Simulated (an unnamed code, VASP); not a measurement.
GaBiSe3: VASP beside the unnamed code

```
Ga Bi Se
1.0
     5.12976    0.00000    0.00000
     0.00000    5.12976    0.00000
     0.00000    0.00000    5.12976
Ga Bi Se
1 1 3
Direct
  0.50000 0.50000 0.50000
  0.00000 0.00000 0.00000
  0.50000 0.50000 0.00000
  0.00000 0.50000 0.50000
  0.50000 0.00000 0.50000
```

Alike in both runs: task relaxation of cell and atoms; functional PBE; k mesh 3 × 3 × 3; occupations gaussian, width 0.15 eV; no spin polarisation.

|  | VASP | unnamed code |
| --- | --- | --- |
| version | VASP 6.6.1 | unnamed code |
| potentials or method | VASP PAW PBE potentials, release 64 (Ga_d, Bi_d, Se) | scalar-relativistic, plane waves, PAW |
| plane-wave cutoff (eV) | 500 | 420 |
| valence electrons in the cell | 46 | 76 |

VASP gave:

| Property | Result |
| --- | --- |
| gap on the k mesh at the Fermi level, each at its own relaxed structure (eV) | none |
| relaxed volume (Å³/atom) | 25.22 |
| relaxed length of the cell vector where the two differ most in proportion (Å) | 5.014 |

**Question.** What did the unnamed code give for the same quantities?

**Answer.** gap on the k mesh at the Fermi level, each at its own relaxed structure (eV): none; relaxed volume (Å³/atom): 25.17; relaxed length of the cell vector where the two differ most in proportion (Å): 5.011.

A gap of «none» marks a metal or a gap that the smearing closes. VASP's potentials hold 46 valence electrons a cell and the unnamed code's 76, so a difference there can come from the potentials and not from the codes.

The k mesh is coarse, so the values compare programs but aren't converged. Spin-orbit coupling is off throughout.

How long it took:

- unnamed code: 12 s of wall time on 1 thread of an Intel Xeon at 2.7 GHz, started by `dft run input.yaml --threads 1 --pin off --max-ram 2560MiB --backend cpu --events-out ev --progress --plain --runs-dir out`.

Each time is that of a single run on a shared host, so it is rough. The unnamed code's time covers its whole relaxation, of 3 steps. The unnamed code was a development build.
